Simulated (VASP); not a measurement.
# CoO (P1) in VASP: single point with PBE

Aim: the single point of CoO with PBE.

Everything below comes from runs of VASP 6.6.1. Logs are shortened: lines on timing, memory, paths and dates and some standing lists are left out, and cuts for length are marked.

## (1) The cell of the first run

The typed cell holds 4 atoms: a = 3.191 Å, b = 5.443 Å, c = 6.343 Å, α = 30.01°, β = 58.79°, γ = 53.74°.

## (2) Single point, PBE, collinear spin, antiferromagnetic start (atoms moved at random and the cell strained at random)

INCAR

```
PREC = Accurate ; ENCUT = 520
EDIFF = 1E-6 ; ISMEAR = 0
SIGMA = 0.05 ; LREAL = F
LASPH = T ; NELM = 150
ALGO = Normal ; ISIF = 2
LWAVE = F ; LCHARG = F
ISPIN = 2 ; MAGMOM = 2.24 -2.24 0 0
LORBIT = 11 ; LMAXMIX = 4
GGA = PE ; NBANDS = 27
KPAR = 4
```

KPOINTS

```
regular mesh
0
Gamma
  12 12 6
```

POSCAR

```
CoO
1.0
    0.0103427173      2.2800918624      2.2325349575
    4.3995757155      2.2960498320      2.2367370710
    4.4056068164      4.5634353847      0.0169084231
Co O
2 2
Direct
   -0.0206678475      0.0127974131      0.0030927247
   -0.0305516183      0.0755063167      0.4233343510
    0.2370394658      0.2563839759      0.0120208326
    0.3141800001      0.1553122942      0.5615520917
```

Potentials or basis: VASP PAW PBE potentials, release 64 (Co, O).

Launch:

```sh
> cat potpaw_PBE.64/Co/POTCAR potpaw_PBE.64/O/POTCAR > POTCAR
> mpirun -np 4 vasp_std > vasp.out
```

OUTCAR:

```text
PREC = Accurate
   ENCUT = 520
   EDIFF = 1E-6
   ISMEAR = 0
   LREAL = F
   LASPH = T
   NELM = 150
   ISIF = 2
   ISPIN = 2
   LORBIT = 11
   GGA = PE

 ion  position               nearest neighbor table
   1  0.979  0.013  0.003-   3 1.91   4 1.92   3 1.98   4 2.21   2 2.95   2 3.00   2 3.04   2 3.11

   2  0.969  0.076  0.423-   3 1.66   4 1.74   4 2.10   3 2.13   1 2.95   1 3.00   1 3.04   1 3.11

   3  0.237  0.256  0.012-   2 1.66   1 1.91   1 1.98   2 2.13
   4  0.314  0.155  0.562-   2 1.74   1 1.92   2 2.10   1 2.21

  LATTYP: Found a triclinic cell.
 ALAT       =     3.1911029769
 B/A-ratio  =     0.9943657533
 C/A-ratio  =     1.3754692502
 COS(alpha) =     0.0038288370
 COS(beta)  =     0.0065086203
 COS(gamma) =     0.0211405946

  Lattice vectors:

 A1 = (  -0.0103427173,  -2.2800918624,  -2.2325349575)
 A2 = (  -0.0060311009,  -2.2673855527,   2.2198286479)
 A3 = (  -4.3892329982,  -0.0159579696,  -0.0042021135)

Analysis of symmetry for initial positions (statically):
=====================================================================
 Subroutine PRICEL returns:
 Original cell was already a primitive cell.

 Routine SETGRP: Setting up the symmetry group for a
 triclinic supercell.

 Subroutine GETGRP returns: Found  1 space group operations
 (whereof  1 operations were pure point group operations)
 out of a pool of  2 trial point group operations.

The static configuration has the point symmetry C_1 .

Analysis of symmetry for dynamics (positions and initial velocities):
=====================================================================
 Subroutine PRICEL returns:
 Original cell was already a primitive cell.

 Routine SETGRP: Setting up the symmetry group for a
 triclinic supercell.

 Subroutine GETGRP returns: Found  1 space group operations
 (whereof  1 operations were pure point group operations)
 out of a pool of  2 trial point group operations.

The dynamic configuration has the point symmetry C_1 .

Analysis of structural, dynamic, and magnetic symmetry:
=====================================================================
 Subroutine PRICEL returns:
 Original cell was already a primitive cell.

 Routine SETGRP: Setting up the symmetry group for a
 triclinic supercell.

 Subroutine GETGRP returns: Found  1 space group operations
 (whereof  1 operations were pure point group operations)
 out of a pool of  2 trial point group operations.

The overall configuration has the point symmetry C_1 .

 Subroutine INISYM returns: Found  1 space group operations
 (whereof  1 operations are pure point group operations),
 and found     1 'primitive' translations

----------------------------------------------------------------------------------------

                                     Primitive cell

  volume of cell :      44.4335

  direct lattice vectors                    reciprocal lattice vectors
     0.010342717  2.280091862  2.232534957    -0.228845092  0.220099696  0.224193288
     4.399575716  2.296049832  2.236737071     0.228419597 -0.221353304  0.225010312
     4.405606816  4.563435385  0.016908423    -0.000586169  0.220533569 -0.225228604

  length of vectors
     3.191102977  5.443445970  6.343074950     0.388685712  0.389618324  0.315219483

  position of ions in fractional coordinates (direct lattice)
     0.979332152  0.012797413  0.003092725
     0.969448382  0.075506317  0.423334351
     0.237039466  0.256383976  0.012020833
     0.314180000  0.155312294  0.561552092

  ion indices of the primitive-cell ions
   primitive index   ion index
                 1           1
                 2           2
                 3           3
                 4           4

----------------------------------------------------------------------------------------

 KPOINTS: regular mesh

Automatic generation of k-mesh.
 Grid dimensions read from file:
 generate k-points for:   12   12    6

 Generating k-lattice:

  Cartesian coordinates                     Fractional coordinates (reciprocal lattice)
    -0.019070424  0.018341641  0.018682774     0.083333333  0.000000000  0.000000000
     0.019034966 -0.018446109  0.018750859    -0.000000000  0.083333333 -0.000000000
    -0.000097695  0.036755595 -0.037538101     0.000000000  0.000000000  0.166666667

  Length of vectors
     0.032390476  0.032468194  0.052536581

  Shift w.r.t. Gamma in fractional coordinates (k-lattice)
     0.000000000  0.000000000  0.000000000

 Subroutine IBZKPT returns following result:
 ===========================================

 Found    436 irreducible k-points:

 Following reciprocal coordinates:
            Coordinates               Weight
  0.000000  0.000000  0.000000      1.000000
  0.083333 -0.000000 -0.000000      2.000000
  0.166667 -0.000000 -0.000000      2.000000
  0.250000 -0.000000  0.000000      2.000000
  0.333333 -0.000000  0.000000      2.000000
  0.416667 -0.000000  0.000000      2.000000
[... 16 lines left out ...]
  0.250000  0.166667  0.000000      2.000000
  0.333333  0.166667  0.000000      2.000000
 [... further k-points ...]
   k-points           NKPTS =    436   k-points in BZ     NKDIM =    436   number of bands    NBANDS=     27
   number of dos      NEDOS =    301   number of ions     NIONS =      4
   total plane-waves  NPLWV =  46080
   dimension x,y,z NGX =    24 NGY =   40 NGZ =   48
   dimension x,y,z NGXF=    48 NGYF=   80 NGZF=   96
   ions per type =               2   2
   NGX,Y,Z   is equivalent  to a cutoff of  12.50, 12.22, 12.58 a.u.
   NGXF,Y,Z  is equivalent  to a cutoff of  25.01, 24.43, 25.16 a.u.
 SYSTEM =  unknown system
   PREC   = accura    normal or accurate (medium, high low for compatibility)
   ISTART =      0    job   : 0-new  1-cont  2-samecut
   ICHARG =      2    charge: 1-file 2-atom 10-const
   ISPIN  =      2    spin polarized calculation?
   LNONCOLLINEAR =      F non collinear calculations
   LSORBIT =      F    spin-orbit coupling
   LASPH  =      T    aspherical Exc in radial PAW
   ENCUT  =  520.0 eV  38.22 Ry    6.18 a.u.   5.93 10.12 11.79*2*pi/ulx,y,z
   NELM   =    150;   NELMIN=  2; NELMDL= -5     # of ELM steps
   EDIFF  = 0.1E-05   stopping-criterion for ELM
   LREAL  =      F    real-space projection
   EDIFFG = 0.1E-04   stopping-criterion for IOM
   NSW    =      0    number of steps for IOM
   IBRION =     -1    ionic relax: 0-MD 1-quasi-New 2-CG
   NFREE  =      0    steps in history (QN), initial steepest desc. (CG)
   ISIF   =      2    stress and relaxation
   ISYM   =      2    0-nonsym 1-usesym 2-fastsym
   POTIM  = 0.5000    time-step for ionic-motion
   TEBEG  =    0.0;   TEEND  =   0.0 temperature during run
   PSTRESS=    0.0 pullay stress
   NELECT =      30.0000    total number of electrons
   NUPDOWN=      -1.0000    fix difference up-down
   EMIN   =  10.00;   EMAX   =-10.00  energy-range for DOS
   EFERMI =   0.00;   METHOD = LEGACY
   ISMEAR =     0;   SIGMA  =   0.05  broadening in eV -4-tet -1-fermi 0-gaus
   EFERMI_NEDOS =   21; number of points for ismear=-14 and -15
   IALGO  =     38    algorithm
   IMIX   =      4    mixing-type and parameters
     AMIX     =   0.40;   BMIX     =  1.00
     AMIX_MAG =   1.60;   BMIX_MAG =  1.00
  volume/ion in A,a.u.               =      11.11        74.96
  Fermi-wavevector in a.u.,A,eV,Ry     =   1.436190  2.714005 28.063935  2.062641
  Thomas-Fermi vector in A             =   2.555405
   LORBIT       =     11    0 simple, 1 ext, 2 COOP (PROOUT), +10 PAW based schemes
   GGA     = PE    functional components
   LHFCALC =     F    Hartree Fock is set to
   AEXX    =    0.0000 exact exchange contribution
   IVDW    =     0    specifies the selected vdW correction
   LEPSILON=     F    determine dielectric tensor
   LRPA    =     F    only Hartree local field effects (RPA)
 spin polarized calculation
 Gauss-broadening in eV      SIGMA  =   0.05
  energy-cutoff  :      520.00
  volume of cell :       44.43
 maximum number of plane-waves:      1216
   NGX = 11   NGY = 21   NGZ = 23

 number of electron      30.0000002 magnetization       0.1760051

 number of electron      30.0000002 magnetization      -0.0402509

 Free energy of the ion-electron system (eV)
  ---------------------------------------------------
  ext. energy  EPLUGINS =         0.00000000
  ---------------------------------------------------
  free energy    TOTEN  =       -25.93429023 eV

  energy without entropy =      -25.93206953  energy(sigma->0) =      -25.93317988

 E-fermi :   6.6228     XC(G=0): -11.3702

 val. band max:        6.6226895332   @ k =   0.1667   0.5000   0.5000
 cond. band min:       6.6244058838   @ k =   0.5000   0.4167   0.5000
 fundamental gap:      0.0017163505
 Fermi energy:         6.6227938854

 spin component 1

 k-point     1 :       0.0000    0.0000    0.0000
  band No.  band energies     occupation
      1     -13.9906      1.00000
      2     -12.7027      1.00000
      3      -0.8955      1.00000
      4      -0.0283      1.00000
      5       0.1531      1.00000
      6       0.6949      1.00000
[... 709 lines left out ...]
     26      21.3659      0.00000
     27      23.1295      0.00000

 [... further k-points ...]

 spin component 2

 k-point     1 :       0.0000    0.0000    0.0000
  band No.  band energies     occupation
      1     -14.0923      1.00000
      2     -12.7903      1.00000
      3      -1.0460      1.00000
      4      -0.2980      1.00000
      5      -0.2226      1.00000
      6       0.5586      1.00000
[... 709 lines left out ...]
     26      21.2719      0.00000
     27      23.0464      0.00000

 [... further k-points ...]

------------------------ aborting loop because EDIFF is reached ----------------------------------------

  FORCE on cell =-STRESS in cart. coord.  units (eV):
  Direction    XX          YY          ZZ          XY          YZ          ZX
  --------------------------------------------------------------------------------------
  -------------------------------------------------------------------------------------
  Total        3.0564387      1.4669192      4.2779454      1.3057376     -0.7078090     -4.8426295
  in kB      110.2087313     52.8940117    154.2536839     47.0821415    -25.5221005   -174.6150034
  external PRESSURE =     105.7854757 kB  Pullay stress =       0.0000000 kB

 VOLUME and BASIS-vectors are now :
 -----------------------------------------------------------------------------
  energy-cutoff  :      520.00
  volume of cell :       44.43
      direct lattice vectors                 reciprocal lattice vectors
     0.010342717  2.280091862  2.232534957    -0.228845092  0.220099696  0.224193288
     4.399575716  2.296049832  2.236737071     0.228419597 -0.221353304  0.225010312
     4.405606816  4.563435385  0.016908423    -0.000586169  0.220533569 -0.225228604

 POSITION                                       TOTAL-FORCE (eV/Angst)
 -----------------------------------------------------------------------------------
      0.08006      2.27646      2.21507        -0.568142      0.680734     -0.199663
      2.20727      4.31566      2.34037         1.171080      3.814884     -1.028751
      1.18339      1.18400      1.10287        -2.752021     -2.585132      2.742647
      3.16054      3.63557      1.05831         2.149083     -1.910486     -1.514232
 -----------------------------------------------------------------------------------
    total drift:                               -0.000537      0.000430      0.000774

  FREE ENERGIE OF THE ION-ELECTRON SYSTEM (eV)
  ---------------------------------------------------
  free  energy   TOTEN  =       -25.9342902340 eV

  energy  without entropy=      -25.9320695296  energy(sigma->0) =      -25.93317988

 total charge

# of ion       s       p       d       tot
------------------------------------------
    1        0.324   0.400   7.245   7.968
    2        0.450   0.614   7.356   8.420
    3        1.565   3.475   0.000   5.041
    4        1.562   3.435   0.000   4.997
--------------------------------------------------
tot          3.901   7.925  14.600  26.426

 magnetization (x)

# of ion       s       p       d       tot
------------------------------------------
    1        0.005   0.027   2.045   2.077
    2       -0.033  -0.051  -1.912  -1.995
    3       -0.001  -0.052   0.000  -0.053
    4       -0.003  -0.030   0.000  -0.033
--------------------------------------------------
tot         -0.031  -0.106   0.133  -0.004
```

Run time: 6.6 min. Hardware: 4 MPI ranks of Intel Xeon Platinum 8259CL at 2.50GHz (Skylake/Cascade Lake), shared host; peak memory 0.79 GiB.

Results:

```
Free energy                                           : -25.9343 eV
Pressure                                              : 10.6 GPa
Largest force                                         : 4.667 eV/Å
Net moment                                            : -0.04 μB per cell
Site moments                                          : Co +2.08, -2.00; O -0.05, -0.03 μB
Valence electrons inside the program's atomic spheres : Co 7.97, 8.42; O 5.04, 5.00
```

Forces on the atoms (eV/Å):
```
Co  -0.568  0.681 -0.200
Co   1.171  3.815 -1.029
O   -2.752 -2.585  2.743
O    2.149 -1.910 -1.514
```

Caveat: the cell differs from its parent crystal (atoms moved at random and the cell strained at random); the stress differs along the axes, from 5 to 15 GPa; semilocal functionals often make such compounds metallic where correlation or magnetic order opens a gap, which also shifts bond lengths; forces of over 1 eV/Å act on the atoms, so gaps and moduli don't describe the material at rest.
